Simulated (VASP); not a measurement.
## Fe: single point with RPBE

Fe:

```
CELL_PARAMETERS angstrom
2.25707 0.00000 0.00000
0.00000 2.25707 0.00000
0.00000 0.00000 2.25707
ATOMIC_POSITIONS crystal
Fe 0.00000 0.00000 0.00000
```

This cell differs from its parent crystal: volume scaled by 0.96.

| Item | Value |
| --- | --- |
| Program | VASP 6.6.1 |
| Task | single point |
| Functional | RPBE |
| Potentials or basis | VASP PAW PBE potentials, release 64 (Fe_sv) |
| Cutoff | 600 eV |
| k mesh | 15 × 15 × 15 |
| Occupations | fermi-dirac, width 0.1 eV |
| Spin | no spin polarisation |
| Dipole correction | no |
| Second run | valence_matched |
| Further INCAR settings | ALGO = Normal; EDIFF = 1e-06; NBANDS = 14 |

```
Pressure               : 4.8 GPa
Band gap on the k mesh : zero (band 8 reaches 14.37 eV, above the bottom of band 9 at 11.60 eV)
```

Levels at points of the mesh, in eV from the Fermi level:
| k point | band 4 | band 5 | band 6 | band 7 | band 8 | band 9 | band 10 | band 11 | band 12 | band 13 |
| --- | --- | --- | --- | --- | --- | --- | --- | --- | --- | --- |
| (0.00, 0.00, 0.00) | -52.93 | -8.43 | -3.88 | -3.88 | 1.00 | 1.00 | 1.00 | 20.67 | 20.67 | 20.67 |

Run time: 12 s on 1 thread of Intel(R) Xeon(R) Platinum 8375C CPU @ 2.90GHz (Ice Lake) (shared host), peak memory 0.13 GiB.

Caveat: the PAW data sets were made with another functional, which shifts forces and pressure a little; the run has no spin polarisation. Spin polarisation is off, so any magnetic state and its effect on volume and gap are missing.
